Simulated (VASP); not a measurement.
Set up this calculation in VASP 6.6.1, as the native input.

| Item | Value |
| --- | --- |
| Task | single point |
| Functional | LDA |
| Potentials or basis | VASP PAW LDA potentials, release 64 (Zn, O) |
| Cutoff | 600 eV |
| k mesh | 9 × 9 × 6 |
| Occupations | gaussian, width 0.02 eV |
| Spin | no spin polarisation |
| Dipole correction | no |
| Further INCAR settings | ALGO = Normal; EDIFF = 1e-06; NBANDS = 26 |

The structure of ZnO lies in POSCAR:

```
ZnO
1.0
    3.1869649732      0.0000000000      0.0000000000
   -1.5934824866      2.7599926277      0.0000000000
    0.0000000000      0.0000000000      5.1527633937
Zn O
2 2
Direct
    0.3333333333      0.6666666667     -0.0001974645
    0.6666666667      0.3333333333      0.4998025355
    0.3333333333      0.6666666667      0.3781974645
    0.6666666667      0.3333333333      0.8781974645
```

The input as run:

INCAR

```
ALGO = Normal
EDIFF = 1E-6
ENCUT = 600
GGA_COMPAT = False
ISIF = 2
ISMEAR = 0
LASPH = True
LCHARG = True
LELF = True
LREAL = False
LVHAR = True
LWAVE = False
NBANDS = 26
NELM = 120
PREC = Accurate
SIGMA = 0.02
```

KPOINTS

```
k-points
0
Gamma
  9 9 6
```

Potentials or basis: VASP PAW LDA potentials, release 64 (Zn, O).

Command:

```console
$ cat potpaw_LDA.64/Zn/POTCAR potpaw_LDA.64/O/POTCAR > POTCAR
$ mpirun -np 1 vasp_std > vasp.out
```

It gave:

```yaml
Pressure: 0.9 GPa
Band_gap_on_the_k_mesh: 0.81 eV
```

Wall time 50 s on 1 thread of Intel Xeon 8481C (shared host), peak memory 0.19 GiB.
